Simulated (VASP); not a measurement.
# K (P4/mmm) in VASP: single point with LDA

Aim: the single point of K with LDA.

Everything below comes from runs of VASP 6.6.1. Logs are shortened: lines on timing, memory, paths and dates and some standing lists are left out, and cuts for length are marked.

**1. The cell of the first run**

Symmetry: P4/mmm, No. 123, tetragonal system. The conventional cell has a = 10.468 Å, b = 10.468 Å, c = 4.491 Å, α = 90.00°, β = 90.00°, γ = 90.00°. Within 5.9 Å of K (site symmetry 4/mmm) lie 2 K at 4.49 Å.

**2. Single point, LDA**

The input, INCAR:

```
SYSTEM = K
PREC     = Accurate       ! precision mode
ENCUT    = 500            ! plane-wave cutoff, eV
EDIFF    = 1E-6           ! SCF threshold, eV
ISMEAR   = -1             ! smearing method
SIGMA    = 0.1            ! smearing width, eV
LREAL    = .False.        ! projectors in reciprocal space
LASPH    = .True.         ! aspherical terms in the spheres
NELM     = 120            ! most SCF steps
ALGO     = Normal         ! electronic algorithm
ISIF     = 2              ! what is computed and relaxed
LWAVE    = .False.        ! write WAVECAR
LCHARG   = .True.         ! write CHGCAR
LELF     = .True.         ! ELF
LVHAR    = .True.       
NBANDS   = 10             ! bands
GGA_COMPAT= .False.
```

The input, KPOINTS:

```
regular mesh
0
Gamma
  3 3 6
  0 0 0
```

The input, POSCAR:

```
K
1.0
   10.4676589408      0.0000000000      0.0000000000
    0.0000000000     10.4676589408      0.0000000000
    0.0000000000      0.0000000000      4.4910899216
K
1
Direct
    0.0000000000      0.0000000000      0.0000000000
```

Potentials or basis: VASP PAW LDA potentials, release 64 (K_sv).

The run is started by

```bash
$ cat potpaw_LDA.64/K_sv/POTCAR > POTCAR
$ mpirun -np 1 vasp_std > vasp.out
```

OUTCAR:

```text
SYSTEM = K
   PREC = Accurate
   ENCUT = 500
   EDIFF = 1E-6
   ISMEAR = -1
   LREAL = .False.
   LASPH = .True.
   NELM = 120
   ISIF = 2

 ion  position               nearest neighbor table
   1  0.000  0.000  0.000-

  LATTYP: Found a simple tetragonal cell.
 ALAT       =    10.4676589408
 C/A-ratio  =     0.4290443496

  Lattice vectors:

 A1 = (  10.4676589408,   0.0000000000,   0.0000000000)
 A2 = (   0.0000000000,  10.4676589408,   0.0000000000)
 A3 = (   0.0000000000,   0.0000000000,   4.4910899216)

Analysis of symmetry for initial positions (statically):
=====================================================================
 Subroutine PRICEL returns:
 Original cell was already a primitive cell.

 Routine SETGRP: Setting up the symmetry group for a
 simple tetragonal supercell.

 Subroutine GETGRP returns: Found 16 space group operations
 (whereof 16 operations were pure point group operations)
 out of a pool of 16 trial point group operations.

The static configuration has the point symmetry D_4h.

Analysis of symmetry for dynamics (positions and initial velocities):
=====================================================================
 Subroutine PRICEL returns:
 Original cell was already a primitive cell.

 Routine SETGRP: Setting up the symmetry group for a
 simple tetragonal supercell.

 Subroutine GETGRP returns: Found 16 space group operations
 (whereof 16 operations were pure point group operations)
 out of a pool of 16 trial point group operations.

The dynamic configuration has the point symmetry D_4h.

 Subroutine INISYM returns: Found 16 space group operations
 (whereof 16 operations are pure point group operations),
 and found     1 'primitive' translations

----------------------------------------------------------------------------------------

                                     Primitive cell

  volume of cell :     492.0972

  direct lattice vectors                    reciprocal lattice vectors
    10.467658941  0.000000000  0.000000000     0.095532344  0.000000000  0.000000000
     0.000000000 10.467658941  0.000000000     0.000000000  0.095532344  0.000000000
     0.000000000  0.000000000  4.491089922     0.000000000  0.000000000  0.222663099

  length of vectors
    10.467658941 10.467658941  4.491089922     0.095532344  0.095532344  0.222663099

  position of ions in fractional coordinates (direct lattice)
     0.000000000  0.000000000  0.000000000

  ion indices of the primitive-cell ions
   primitive index   ion index
                 1           1

----------------------------------------------------------------------------------------

 KPOINTS: regular mesh

Automatic generation of k-mesh.
 Grid dimensions read from file:
 generate k-points for:    3    3    6

 Generating k-lattice:

  Cartesian coordinates                     Fractional coordinates (reciprocal lattice)
     0.031844115  0.000000000  0.000000000     0.333333333  0.000000000  0.000000000
     0.000000000  0.031844115  0.000000000     0.000000000  0.333333333  0.000000000
     0.000000000  0.000000000  0.037110517     0.000000000  0.000000000  0.166666667

  Length of vectors
     0.031844115  0.031844115  0.037110517

  Shift w.r.t. Gamma in fractional coordinates (k-lattice)
     0.000000000  0.000000000  0.000000000

 Subroutine IBZKPT returns following result:
 ===========================================

 Found     12 irreducible k-points:

 Following reciprocal coordinates:
            Coordinates               Weight
  0.000000  0.000000  0.000000      1.000000
  0.333333  0.000000  0.000000      4.000000
  0.333333  0.333333  0.000000      4.000000
  0.000000  0.000000  0.166667      2.000000
  0.333333  0.000000  0.166667      8.000000
  0.333333  0.333333  0.166667      8.000000
  0.000000  0.000000  0.333333      2.000000
  0.333333  0.000000  0.333333      8.000000
  0.333333  0.333333  0.333333      8.000000
  0.000000  0.000000  0.500000      1.000000
  0.333333  0.000000  0.500000      4.000000
  0.333333  0.333333  0.500000      4.000000
   k-points           NKPTS =     12   k-points in BZ     NKDIM =     12   number of bands    NBANDS=     10
   number of dos      NEDOS =    301   number of ions     NIONS =      1
   total plane-waves  NPLWV = 230400
   dimension x,y,z NGX =    80 NGY =   80 NGZ =   36
   dimension x,y,z NGXF=   160 NGYF=  160 NGZF=   72
   ions per type =               1
   NGX,Y,Z   is equivalent  to a cutoff of  12.71, 12.71, 13.33 a.u.
   NGXF,Y,Z  is equivalent  to a cutoff of  25.41, 25.41, 26.65 a.u.
 SYSTEM =  K
   PREC   = accura    normal or accurate (medium, high low for compatibility)
   ISTART =      0    job   : 0-new  1-cont  2-samecut
   ICHARG =      2    charge: 1-file 2-atom 10-const
   ISPIN  =      1    spin polarized calculation?
   LNONCOLLINEAR =      F non collinear calculations
   LSORBIT =      F    spin-orbit coupling
   LASPH  =      T    aspherical Exc in radial PAW
   ENCUT  =  500.0 eV  36.75 Ry    6.06 a.u.  19.08 19.08  8.19*2*pi/ulx,y,z
   NELM   =    120;   NELMIN=  2; NELMDL= -5     # of ELM steps
   EDIFF  = 0.1E-05   stopping-criterion for ELM
   LREAL  =      F    real-space projection
   EDIFFG = 0.1E-04   stopping-criterion for IOM
   NSW    =      0    number of steps for IOM
   IBRION =     -1    ionic relax: 0-MD 1-quasi-New 2-CG
   NFREE  =      0    steps in history (QN), initial steepest desc. (CG)
   ISIF   =      2    stress and relaxation
   ISYM   =      2    0-nonsym 1-usesym 2-fastsym
   POTIM  = 0.5000    time-step for ionic-motion
   TEBEG  =    0.0;   TEEND  =   0.0 temperature during run
   PSTRESS=    0.0 pullay stress
   NELECT =       9.0000    total number of electrons
   NUPDOWN=      -1.0000    fix difference up-down
   EMIN   =  10.00;   EMAX   =-10.00  energy-range for DOS
   EFERMI =   0.00;   METHOD = LEGACY
   ISMEAR =    -1;   SIGMA  =   0.10  broadening in eV -4-tet -1-fermi 0-gaus
   EFERMI_NEDOS =   21; number of points for ismear=-14 and -15
   IALGO  =     38    algorithm
   IMIX   =      4    mixing-type and parameters
     AMIX     =   0.40;   BMIX     =  1.00
     AMIX_MAG =   1.60;   BMIX_MAG =  1.00
  volume/ion in A,a.u.               =     492.10      3320.84
  Fermi-wavevector in a.u.,A,eV,Ry     =   0.431326  0.815087  2.531254  0.186042
  Thomas-Fermi vector in A             =   1.400414
   LORBIT       =      0    0 simple, 1 ext, 2 COOP (PROOUT), +10 PAW based schemes
   GGA     = CA    functional components
   LHFCALC =     F    Hartree Fock is set to
   AEXX    =    0.0000 exact exchange contribution
   IVDW    =     0    specifies the selected vdW correction
   LEPSILON=     F    determine dielectric tensor
   LRPA    =     F    only Hartree local field effects (RPA)
 non-spin polarized calculation
  energy-cutoff  :      500.00
  volume of cell :      492.10
 maximum number of plane-waves:     12517
 NGX is ok and might be reduce to    80

 number of electron       8.9999998 magnetization

 Free energy of the ion-electron system (eV)
  ---------------------------------------------------
  ext. energy  EPLUGINS =         0.00000000
  ---------------------------------------------------
  free energy    TOTEN  =        -0.59822379 eV

  energy without entropy =       -0.58032587  energy(sigma->0) =       -0.58927483

 E-fermi :  -2.1131     XC(G=0):  -2.0017

 val. band max:       -2.4559419442   @ k =   0.3333   0.3333   0.1667
 cond. band min:      -1.7903093832   @ k =   0.0000   0.0000   0.3333
 fundamental gap:      0.6656325611
 Fermi energy:        -2.1131035759

 k-point     1 :       0.0000    0.0000    0.0000
  band No.  band energies     occupation
      1     -34.4593      2.00000
      2     -18.1777      2.00000
      3     -18.1777      2.00000
      4     -18.1065      2.00000
      5      -2.7397      1.99621
      6      -0.7214      0.00000
      7      -0.7214      0.00000
      8      -0.2296      0.00000
      9       0.0185      0.00000
     10       0.5642      0.00000

 k-point     2 :       0.3333    0.0000    0.0000
  band No.  band energies     occupation
      1     -34.4593      2.00000
      2     -18.1777      2.00000
      3     -18.1777      2.00000
      4     -18.1065      2.00000
      5      -2.7218      1.99546
      6      -0.9939      0.00003
      7      -0.6916      0.00000
      8      -0.0629      0.00000
      9       0.3809      0.00000
     10       0.4345      0.00000

 k-point     3 :       0.3333    0.3333    0.0000
  band No.  band energies     occupation
      1     -34.4593      2.00000
      2     -18.1777      2.00000
      3     -18.1777      2.00000
      4     -18.1065      2.00000
      5      -2.7046      1.99462
      6      -0.9591      0.00002
      7      -0.9408      0.00002
      8       0.0706      0.00000
      9       0.4052      0.00000
     10       0.5171      0.00000

 k-point     4 :       0.0000    0.0000    0.1667
  band No.  band energies     occupation
      1     -34.4587      2.00000
      2     -18.1763      2.00000
      3     -18.1763      2.00000
      4     -18.1206      2.00000
      5      -2.4931      1.95624
      6      -0.5670      0.00000
      7      -0.5670      0.00000
      8      -0.0072      0.00000
      9       0.2147      0.00000
     10       0.7419      0.00000

 k-point     5 :       0.3333    0.0000    0.1667
  band No.  band energies     occupation
      1     -34.4587      2.00000
      2     -18.1763      2.00000
      3     -18.1763      2.00000
      4     -18.1206      2.00000
      5      -2.4742      1.94735
      6      -0.8205      0.00000
      7      -0.5398      0.00000
      8       0.1474      0.00000
      9       0.5675      0.00000
     10       0.6040      0.00000

 k-point     6 :       0.3333    0.3333    0.1667
  band No.  band energies     occupation
      1     -34.4587      2.00000
      2     -18.1763      2.00000
      3     -18.1763      2.00000
      4     -18.1206      2.00000
      5      -2.4559      1.93716
      6      -0.7874      0.00000
      7      -0.7717      0.00000
      8       0.2655      0.00000
      9       0.5767      0.00000
     10       0.6881      0.00000

 k-point     7 :       0.0000    0.0000    0.3333
  band No.  band energies     occupation
      1     -34.4575      2.00000
      2     -18.1736      2.00000
      3     -18.1736      2.00000
      4     -18.1487      2.00000
      5      -1.7903      0.07626
      6      -0.1417      0.00000
      7      -0.1417      0.00000
      8       0.3523      0.00000
      9       0.7857      0.00000
     10       0.9310      0.00000

 k-point     8 :       0.3333    0.0000    0.3333
  band No.  band energies     occupation
      1     -34.4575      2.00000
      2     -18.1736      2.00000
      3     -18.1736      2.00000
      4     -18.1487      2.00000
      5      -1.7689      0.06200
      6      -0.3302      0.00000
      7      -0.1228      0.00000
      8       0.4075      0.00000
      9       0.8960      0.00000
     10       1.0970      0.00000

 k-point     9 :       0.3333    0.3333    0.3333
  band No.  band energies     occupation
      1     -34.4575      2.00000
      2     -18.1736      2.00000
      3     -18.1736      2.00000
      4     -18.1487      2.00000
      5      -1.7483      0.05075
      6      -0.3043      0.00000
      7      -0.2950      0.00000
      8       0.4582      0.00000
      9       0.8304      0.00000
     10       1.1232      0.00000

 k-point    10 :       0.0000    0.0000    0.5000
  band No.  band energies     occupation
      1     -34.4568      2.00000
      2     -18.1722      2.00000
      3     -18.1722      2.00000
      4     -18.1626      2.00000
      5      -0.7921      0.00000
      6      -0.6621      0.00000
      7       0.2486      0.00000
      8       0.2486      0.00000
      9       1.1080      0.00000
     10       1.1080      0.00000

 k-point    11 :       0.3333    0.0000    0.5000
  band No.  band energies     occupation
      1     -34.4568      2.00000
      2     -18.1722      2.00000
      3     -18.1722      2.00000
      4     -18.1626      2.00000
      5      -0.7745      0.00000
      6      -0.6333      0.00000
      7       0.1751      0.00000
      8       0.2553      0.00000
      9       0.8378      0.00000
     10       1.1377      0.00000

 k-point    12 :       0.3333    0.3333    0.5000
  band No.  band energies     occupation
      1     -34.4568      2.00000
      2     -18.1722      2.00000
      3     -18.1722      2.00000
      4     -18.1626      2.00000
      5      -0.7577      0.00000
      6      -0.6052      0.00000
      7       0.1848      0.00000
      8       0.1869      0.00000
      9       0.8769      0.00000
     10       0.8832      0.00000

------------------------ aborting loop because EDIFF is reached ----------------------------------------

  FORCE on cell =-STRESS in cart. coord.  units (eV):
  Direction    XX          YY          ZZ          XY          YZ          ZX
  --------------------------------------------------------------------------------------
  -------------------------------------------------------------------------------------
  Total       -0.0140031     -0.0140031     -0.5737588      0.0000000      0.0000000     -0.0000000
  in kB       -0.0455914     -0.0455914     -1.8680525      0.0000000      0.0000000     -0.0000000
  external PRESSURE =      -0.6530784 kB  Pullay stress =       0.0000000 kB

 VOLUME and BASIS-vectors are now :
 -----------------------------------------------------------------------------
  energy-cutoff  :      500.00
  volume of cell :      492.10
      direct lattice vectors                 reciprocal lattice vectors
    10.467658941  0.000000000  0.000000000     0.095532344  0.000000000  0.000000000
     0.000000000 10.467658941  0.000000000     0.000000000  0.095532344  0.000000000
     0.000000000  0.000000000  4.491089922     0.000000000  0.000000000  0.222663099

 POSITION                                       TOTAL-FORCE (eV/Angst)
 -----------------------------------------------------------------------------------
      0.00000      0.00000      0.00000         0.000000      0.000000      0.000000
 -----------------------------------------------------------------------------------
    total drift:                               -0.000000      0.000000     -0.000000

  FREE ENERGIE OF THE ION-ELECTRON SYSTEM (eV)
  ---------------------------------------------------
  free  energy   TOTEN  =        -0.5982237865 eV

  energy  without entropy=       -0.5803258652  energy(sigma->0) =       -0.58927483
```

It took 64 s on 1 thread of Intel Xeon 8481C, shared host; peak memory 0.38 GiB.

Results:

* Free energy: -0.5982 eV
* Pressure: -0.1 GPa
* Band gap on the k mesh: zero (an odd number of electrons rules out a gap without spin polarisation)

Stress tensor (GPa, compression positive):
```
 0.00  0.00  0.00
 0.00  0.00  0.00
 0.00  0.00 -0.19
```

Levels at points of the mesh, in eV from the Fermi level:
```
           k point  band 1  band 2  band 3  band 4  band 5  band 6  band 7  band 8
(0.00, 0.00, 0.00)  -32.35  -16.06  -16.06  -15.99   -0.63    1.39    1.39    1.88
(0.00, 0.00, 0.50)  -32.34  -16.06  -16.06  -16.05    1.32    1.45    2.36    2.36
```

The gap in the log of VASP goes by the Fermi energy; the results here count the filled bands.